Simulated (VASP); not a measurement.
# Al2O3 (P1) in VASP: a series of runs

Al2O3 is run at these levels: r2SCAN; tasks: single point.

All numbers are computed with VASP 6.6.1; they aren't measurements. Logs are shortened: lines on timing, memory, paths and dates and some standing lists are left out, and cuts for length are marked.

**1. The cell of the first run**

The typed cell holds 10 atoms: a = 5.130 Å, b = 5.130 Å, c = 5.130 Å, α = 55.28°, β = 55.28°, γ = 55.28°.

**2. Single point, r2SCAN (atom 1 (Al) moved -0.067 Å towards its neighbour atom 8 (O) at 1.856 Å)**

POSCAR

```
Al2O3
1.0
    2.3795714516      1.3738462181      4.3316358130
   -2.3795714516      1.3738462181      4.3316358130
    0.0000000000     -2.7476924363      4.3316358130
Al O
4 6
Direct
    0.8486210595      0.8625375915      0.8376099432
    0.6480834301      0.6480834301      0.6480834301
    0.1480834301      0.1480834301      0.1480834301
    0.3519165699      0.3519165699      0.3519165699
    0.0563854984      0.4436145016      0.7500000000
    0.7500000000      0.0563854984      0.4436145016
    0.4436145016      0.7500000000      0.0563854984
    0.9436145016      0.5563854984      0.2500000000
    0.2500000000      0.9436145016      0.5563854984
    0.5563854984      0.2500000000      0.9436145016
```

INCAR.step1

```
ALGO     = Normal         # electronic algorithm
EDIFF    = 1E-5           # SCF threshold, eV
ENCUT    = 660            # plane-wave cutoff, eV
GGA      = PE             # functional
GGA_COMPAT= False        
ISMEAR   = 0              # smearing method
LASPH    = True           # aspherical terms in the spheres
LCHARG   = False          # write CHGCAR
LREAL    = False          # projectors in reciprocal space
LWAVE    = True           # write WAVECAR
NBANDS   = 35             # bands
NELM     = 120            # most SCF steps
PREC     = Accurate       # precision mode
SIGMA    = 0.05           # smearing width, eV
```

INCAR.step2

```
ALGO     = Normal         # electronic algorithm
EDIFF    = 1E-6           # SCF threshold, eV
ENCUT    = 660            # plane-wave cutoff, eV
GGA_COMPAT= False        
ISIF     = 2              # what is computed and relaxed
ISMEAR   = 0              # smearing method
ISTART   = 1            
LASPH    = True           # aspherical terms in the spheres
LCHARG   = True           # write CHGCAR
LELF     = True           # ELF
LMIXTAU  = True         
LREAL    = False          # projectors in reciprocal space
LVHAR    = True         
LWAVE    = False          # write WAVECAR
METAGGA  = R2SCAN         # meta-GGA
NBANDS   = 35             # bands
NELM     = 120            # most SCF steps
PREC     = Accurate       # precision mode
SIGMA    = 0.05           # smearing width, eV
```

KPOINTS

```
k-points
0
Gamma
  6 6 6
```

Potentials or basis: VASP PAW PBE potentials, release 64 (Al, O).

Command:

```bash
$ cat potpaw_PBE.64/Al/POTCAR potpaw_PBE.64/O/POTCAR > POTCAR
$ cp INCAR.step1 INCAR
$ mpirun -np 1 vasp_std > vasp.out
$ cp INCAR.step2 INCAR
$ mpirun -np 1 vasp_std > vasp.out
```

OUTCAR:

```text
EDIFF = 1E-6
   ENCUT = 660
   ISIF = 2
   ISMEAR = 0
   ISTART = 1
   LASPH = True
   LREAL = False
   METAGGA = R2SCAN
   NELM = 120
   PREC = Accurate

 ion  position               nearest neighbor table
   1  0.849  0.863  0.838-  10 1.84   9 1.84   6 1.91   8 1.92   7 1.97   5 1.98   2 2.62   3 2.74
                             3 2.78   3 2.84   2 3.19   2 3.24   2 3.28
   2  0.648  0.648  0.648-  10 1.86   9 1.86   8 1.86   6 1.97   5 1.97   7 1.97   1 2.62   4 2.79
                             4 2.79   4 2.79   1 3.19   1 3.24   1 3.28
   3  0.148  0.148  0.148-   6 1.86   7 1.86   5 1.86  10 1.97   8 1.97   9 1.97   4 2.65   1 2.74
                             1 2.78   1 2.84   4 3.22   4 3.22   4 3.22
   4  0.352  0.352  0.352-   7 1.86   6 1.86   5 1.86   9 1.97   8 1.97  10 1.97   3 2.65   2 2.79
                             2 2.79   2 2.79   3 3.22   3 3.22   3 3.22
   5  0.056  0.444  0.750-   3 1.86   4 1.86   2 1.97   1 1.98
   6  0.750  0.056  0.444-   3 1.86   4 1.86   1 1.91   2 1.97
   7  0.444  0.750  0.056-   4 1.86   3 1.86   2 1.97   1 1.97
   8  0.944  0.556  0.250-   2 1.86   1 1.92   3 1.97   4 1.97
   9  0.250  0.944  0.556-   1 1.84   2 1.86   4 1.97   3 1.97
  10  0.556  0.250  0.944-   1 1.84   2 1.86   3 1.97   4 1.97

  LATTYP: Found a trigonal (rhomboedric) cell.
 ALAT       =     5.1296084198
 COS(alpha) =     0.5696130757

  Lattice vectors:

 A1 = (   2.3795714516,   1.3738462181,   4.3316358130)
 A2 = (  -2.3795714516,   1.3738462181,   4.3316358130)
 A3 = (   0.0000000000,  -2.7476924363,   4.3316358130)

Analysis of symmetry for initial positions (statically):
=====================================================================
 Subroutine PRICEL returns:
 Original cell was already a primitive cell.

 Routine SETGRP: Setting up the symmetry group for a
 trigonal (rhombohedral) supercell.

 Subroutine GETGRP returns: Found  1 space group operations
 (whereof  1 operations were pure point group operations)
 out of a pool of 12 trial point group operations.

The static configuration has the point symmetry C_1 .

Analysis of symmetry for dynamics (positions and initial velocities):
=====================================================================
 Subroutine PRICEL returns:
 Original cell was already a primitive cell.

 Routine SETGRP: Setting up the symmetry group for a
 trigonal (rhombohedral) supercell.

 Subroutine GETGRP returns: Found  1 space group operations
 (whereof  1 operations were pure point group operations)
 out of a pool of 12 trial point group operations.

The dynamic configuration has the point symmetry C_1 .
[... 126 lines left out ...]
   NELECT =      48.0000    total number of electrons
   NUPDOWN=      -1.0000    fix difference up-down
   EMIN   =  10.00;   EMAX   =-10.00  energy-range for DOS
   EFERMI =   0.00;   METHOD = LEGACY
   ISMEAR =     0;   SIGMA  =   0.05  broadening in eV -4-tet -1-fermi 0-gaus
   EFERMI_NEDOS =   21; number of points for ismear=-14 and -15
   IALGO  =     38    algorithm
   IMIX   =      4    mixing-type and parameters
     AMIX     =   0.40;   BMIX     =  1.00
     AMIX_MAG =   1.60;   BMIX_MAG =  1.00
  volume/ion in A,a.u.               =       8.50        57.34
  Fermi-wavevector in a.u.,A,eV,Ry     =   1.353345  2.557451 24.919655  1.831543
  Thomas-Fermi vector in A             =   2.480608
   LORBIT       =      0    0 simple, 1 ext, 2 COOP (PROOUT), +10 PAW based schemes
   METAGGA = R2SCAN    functional components
   LHFCALC =     F    Hartree Fock is set to
   AEXX    =    0.0000 exact exchange contribution
   IVDW    =     0    specifies the selected vdW correction
   LEPSILON=     F    determine dielectric tensor
   LRPA    =     F    only Hartree local field effects (RPA)
 non-spin polarized calculation
 Gauss-broadening in eV      SIGMA  =   0.05
  energy-cutoff  :      660.00
  volume of cell :       84.96
 maximum number of plane-waves:      3290
 NGX is ok and might be reduce to    48
   NGX = 21   NGY = 21   NGZ = 21

 number of electron      48.0000001 magnetization

 Free energy of the ion-electron system (eV)
  ---------------------------------------------------
  ext. energy  EPLUGINS =         0.00000000
  ---------------------------------------------------
  free energy    TOTEN  =       -96.26834732 eV

  energy without entropy =      -96.26834732  energy(sigma->0) =      -96.26834732

 E-fermi :   6.0579     XC(G=0): -12.2266

 val. band max:        5.7578629938   @ k =   0.0000   0.0000   0.0000
 cond. band min:      12.8931083370   @ k =   0.0000   0.0000   0.0000
 fundamental gap:      7.1352453432
 Fermi energy:         6.0579024868

 k-point     1 :       0.0000    0.0000    0.0000
  band No.  band energies     occupation
      1     -14.4859      2.00000
      2     -12.2188      2.00000
      3     -11.9936      2.00000
      4     -11.8543      2.00000
      5     -11.6558      2.00000
      6     -11.4793      2.00000
[... 901 lines left out ...]
     34      20.0700      0.00000
     35      20.2777      0.00000

 [... further k-points ...]

------------------------ aborting loop because EDIFF is reached ----------------------------------------

  FORCE on cell =-STRESS in cart. coord.  units (eV):
  Direction    XX          YY          ZZ          XY          YZ          ZX
  --------------------------------------------------------------------------------------
  -------------------------------------------------------------------------------------
  Total       -0.7816100     -0.2106033     -0.1959719      0.3008844      0.2165289     -0.0821757
  in kB      -14.7387487     -3.9713267     -3.6954254      5.6737509      4.0830667     -1.5495801
  external PRESSURE =      -7.4685003 kB  Pullay stress =       0.0000000 kB

 VOLUME and BASIS-vectors are now :
 -----------------------------------------------------------------------------
  energy-cutoff  :      660.00
  volume of cell :       84.96
      direct lattice vectors                 reciprocal lattice vectors
     2.379571452  1.373846218  4.331635813     0.210121869  0.121313917  0.076953222
    -2.379571452  1.373846218  4.331635813    -0.210121869  0.121313917  0.076953222
     0.000000000 -2.747692436  4.331635813     0.000000000 -0.242627835  0.076953222

 POSITION                                       TOTAL-FORCE (eV/Angst)
 -----------------------------------------------------------------------------------
     -0.03312      0.04937     11.04034         0.626827     -0.962669      0.553984
      0.00000     -0.00000      8.42178         0.079674      0.012106     -0.249109
      0.00000     -0.00000      1.92433        -0.161697      0.273311      0.162057
      0.00000     -0.00000      4.57312        -0.193754      0.044729     -0.177716
     -0.92144     -1.37385      5.41454        -0.040651      0.071837     -0.037447
      1.65051     -0.11107      5.41454        -0.067010      0.075542     -0.073244
     -0.72907      1.48491      5.41454        -0.036420      0.105336     -0.027263
      0.92144      1.37385      7.58036        -0.114568      0.186594     -0.144904
     -1.65051      0.11107      7.58036        -0.027954      0.135928     -0.007134
      0.72907     -1.48491      7.58036        -0.064446      0.057287      0.000776
 -----------------------------------------------------------------------------------
    total drift:                                0.000002     -0.000014      0.000098

  FREE ENERGIE OF THE ION-ELECTRON SYSTEM (eV)
  ---------------------------------------------------
  free  energy   TOTEN  =       -96.2683473194 eV

  energy  without entropy=      -96.2683473194  energy(sigma->0) =      -96.26834732
```

Wall time 24 min (1 thread of Intel Xeon Platinum 8488C (Sapphire Rapids), shared host); peak memory 0.55 GiB.

What came out:

* Free energy: -96.2683 eV
* Pressure: -0.7 GPa
* Largest force: 1.275 eV/Å
* Band gap on the k mesh: 7.14 eV

Forces in eV/Å, atoms in the order of the input:
```
Al   0.627 -0.963  0.554
Al   0.080  0.012 -0.249
Al  -0.162  0.273  0.162
Al  -0.194  0.045 -0.178
O   -0.041  0.072 -0.037
O   -0.067  0.076 -0.073
O   -0.036  0.105 -0.027
O   -0.115  0.187 -0.145
O   -0.028  0.136 -0.007
O   -0.064  0.057  0.001
```

Levels at points of the mesh, in eV from the valence-band top:
```tsv
k point	band 20	band 21	band 22	band 23	band 24	band 25	band 26	band 27	band 28	band 29
(0.00, 0.00, 0.00)	-0.60	-0.50	-0.10	-0.05	0.00	7.14	10.08	11.94	12.47	12.61
(0.50, 0.00, 0.00)	-1.26	-0.95	-0.86	-0.37	-0.30	10.39	10.42	10.67	10.75	12.75
(0.00, 0.50, 0.00)	-1.26	-1.05	-0.87	-0.39	-0.24	10.41	10.45	10.65	10.70	12.73
(0.00, 0.00, 0.50)	-1.35	-1.05	-0.94	-0.30	-0.27	10.37	10.45	10.67	10.69	12.70
(0.50, 0.50, 0.00)	-1.27	-1.05	-0.92	-0.84	-0.30	10.56	10.78	10.90	11.42	12.22
(0.50, 0.00, 0.50)	-1.37	-1.06	-0.96	-0.81	-0.26	10.56	10.75	10.91	11.45	12.20
(0.00, 0.50, 0.50)	-1.39	-1.06	-0.95	-0.75	-0.26	10.53	10.71	10.88	11.45	12.17
(0.50, 0.50, 0.50)	-1.98	-0.52	-0.48	-0.36	-0.32	9.57	9.65	12.15	12.22	13.63
```

Caveat: the cell differs from its parent crystal (atom 1 (Al) moved -0.067 Å towards its neighbour atom 8 (O) at 1.856 Å); the PAW data sets were made with another functional, which shifts forces and pressure a little. A k mesh can miss the band edges.

**3. Single point, r2SCAN (atom 1 (Al) moved -0.033 Å towards its neighbour atom 8 (O) at 1.856 Å)**

POSCAR: that of step 2 with these lines changed.

```diff
@@ -8,3 +8,3 @@
 Direct
-    0.8486210595      0.8625375915      0.8376099432
+    0.8502712851      0.8572191189      0.8447739812
     0.6480834301      0.6480834301      0.6480834301
```

INCAR.step1

```
PREC = Accurate
ENCUT = 660
ISMEAR = 0
SIGMA = 0.05
LREAL = False
LASPH = True
NELM = 120
NBANDS = 35
GGA = PE
ALGO = Normal
EDIFF = 1E-5
LWAVE = True
LCHARG = False
GGA_COMPAT = False
```

INCAR.step2

```
PREC = Accurate
ENCUT = 660
EDIFF = 1E-6
ISMEAR = 0
SIGMA = 0.05
LREAL = False
LASPH = True
NELM = 120
ALGO = Normal
ISIF = 2
LWAVE = False
LCHARG = False
METAGGA = R2SCAN
LMIXTAU = True
NBANDS = 35
ISTART = 1
GGA_COMPAT = False
```

KPOINTS

```
Automatic mesh
0
Gamma
  6 6 6
```

Potentials or basis: VASP PAW PBE potentials, release 64 (Al, O).

Command:

```bash
$ cat potpaw_PBE.64/Al/POTCAR potpaw_PBE.64/O/POTCAR > POTCAR
$ cp INCAR.step1 INCAR
$ mpirun -np 1 vasp_std > vasp.out
$ cp INCAR.step2 INCAR
$ mpirun -np 1 vasp_std > vasp.out
```

It took 25 min on 1 thread of AMD EPYC 9R45 (Zen 5), shared host; peak memory 0.52 GiB.

Results (log left out):

```
Free energy            : -96.3004 eV
Pressure               : -0.9 GPa
Largest force          : 0.644 eV/Å
Band gap on the k mesh : 7.15 eV
```

Forces in eV/Å, atoms in the order of the input:
```
Al   0.324 -0.490  0.264
Al   0.039  0.009 -0.114
Al  -0.084  0.133  0.093
Al  -0.097  0.022 -0.099
O   -0.029  0.036 -0.020
O   -0.021  0.016 -0.023
O   -0.014  0.061 -0.014
O   -0.062  0.115 -0.086
O   -0.019  0.078 -0.003
O   -0.038  0.020  0.001
```

Stress tensor (GPa, compression positive):
```
-1.21  0.33 -0.11
 0.33 -0.72  0.27
-0.11  0.27 -0.70
```

Levels at points of the mesh, in eV from the valence-band top:
```csv
k point,band 20,band 21,band 22,band 23,band 24,band 25,band 26,band 27,band 28,band 29
"(0.00, 0.00, 0.00)",-0.55,-0.50,-0.07,-0.05,0.00,7.15,10.11,11.95,12.54,12.61
"(0.50, 0.00, 0.00)",-1.30,-0.94,-0.89,-0.33,-0.29,10.42,10.44,10.70,10.74,12.78
"(0.00, 0.50, 0.00)",-1.30,-0.99,-0.89,-0.34,-0.26,10.43,10.45,10.69,10.71,12.77
"(0.00, 0.00, 0.50)",-1.35,-0.99,-0.93,-0.29,-0.27,10.41,10.45,10.70,10.71,12.76
"(0.50, 0.50, 0.00)",-1.31,-1.05,-0.91,-0.82,-0.28,10.59,10.79,10.91,11.45,12.23
"(0.50, 0.00, 0.50)",-1.35,-1.05,-0.93,-0.79,-0.26,10.59,10.77,10.92,11.46,12.23
"(0.00, 0.50, 0.50)",-1.36,-1.05,-0.94,-0.76,-0.26,10.57,10.76,10.90,11.46,12.21
"(0.50, 0.50, 0.50)",-2.01,-0.45,-0.43,-0.37,-0.35,9.61,9.65,12.17,12.20,13.68
```

Caveat: the cell differs from its parent crystal (atom 1 (Al) moved -0.033 Å towards its neighbour atom 8 (O) at 1.856 Å); the PAW data sets were made with another functional, which shifts forces and pressure a little.
